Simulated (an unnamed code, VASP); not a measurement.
# CuW: VASP beside the unnamed code

INCAR

```
SYSTEM = CuW
PREC = Accurate ; ENCUT = 600
EDIFF = 1E-7 ; ISMEAR = 0
SIGMA = 0.1 ; LREAL = .False.
LASPH = .True. ; NELM = 60
ALGO = Normal ; ISIF = 3
LWAVE = .False. ; LCHARG = .False.
GGA = PE ; IBRION = 2
NSW = 90 ; EDIFFG = -0.04
```

Contents of KPOINTS:

```
regular mesh
0
Gamma
  6 6 6
  0 0 0
```

The input POSCAR:

```
CuW
1.0
    3.1342389958      0.0000000000      0.0000000000
   -1.5671194979      2.7143305919      0.0000000000
    0.0000000000      0.0000000000      3.0569756005
Cu W
1 1
Direct
    0.0000000000      0.0000000000      0.0000000000
    0.6666666667      0.3333333333      0.5000000000
```

Input for the unnamed code:

```yaml
crystal:
  lattice:
    - [3.1342389958, 0.0, 0.0]
    - [-1.5671194979, 2.7143305919, 0.0]
    - [0.0, 0.0, 3.0569756005]
  atoms:
    - { symbol: Cu, position: [0.0, 0.0, 0.0] }
    - { symbol: W, position: [0.6666666667, 0.3333333333, 0.5] }
basis:
  ecutwfc: 420
kpoints:
  mp_grid: { grid: [6, 6, 6] }
hamiltonian:
  xc: pbe
scf:
  occupations: { method: gaussian, width: 0.1 }
  lower_state_search: "off"
output:
  forces: true
  stress: true
  eigenvalues: true
relax:
  adjacent_minimum: "off"
  f_tol: 0.04
  max_steps: 70
  cell: { stress_tol: 0.4 }
```

Alike in both runs: task relaxation of cell and atoms; functional PBE; k mesh 6 × 6 × 6; occupations gaussian, width 0.1 eV; no spin polarisation.

|  | VASP | unnamed code |
| --- | --- | --- |
| version | VASP 6.6.1 | unnamed code |
| potentials or method | VASP PAW PBE potentials, release 64 (Cu, W_sv), cutoff 600 eV | scalar-relativistic, plane waves, PAW |
| valence electrons in the cell | 25 | 33 |

```csv
,VASP,unnamed code,unnamed code less VASP
"gap on the k mesh at the Fermi level, each at its own relaxed structure (eV)",none,none,-
relaxed volume (Å³/atom),14.41,14.41,0.000
relaxed cell length with the largest relative difference (Å),4.538,4.548,+0.0097
```

A gap of «none» marks a metal or a gap that the smearing closes. VASP's potentials hold 25 valence electrons a cell and the unnamed code's 33, so a difference there can come from the potentials and not from the codes.

The k mesh is coarse, so the values compare programs but aren't converged. Neither program's run includes spin-orbit coupling.

Cost of the runs:

- unnamed code: 77 s of wall time on 1 thread (processor not recorded), started by `dft run input.yaml --threads 1 --pin off --max-ram 2560MiB --backend cpu --events-out ev --progress --plain --runs-dir out`.

Each time is that of a single run on a host shared with other jobs, which can slow it. The unnamed code's time covers its whole relaxation, of 18 steps. The unnamed code was a development build.
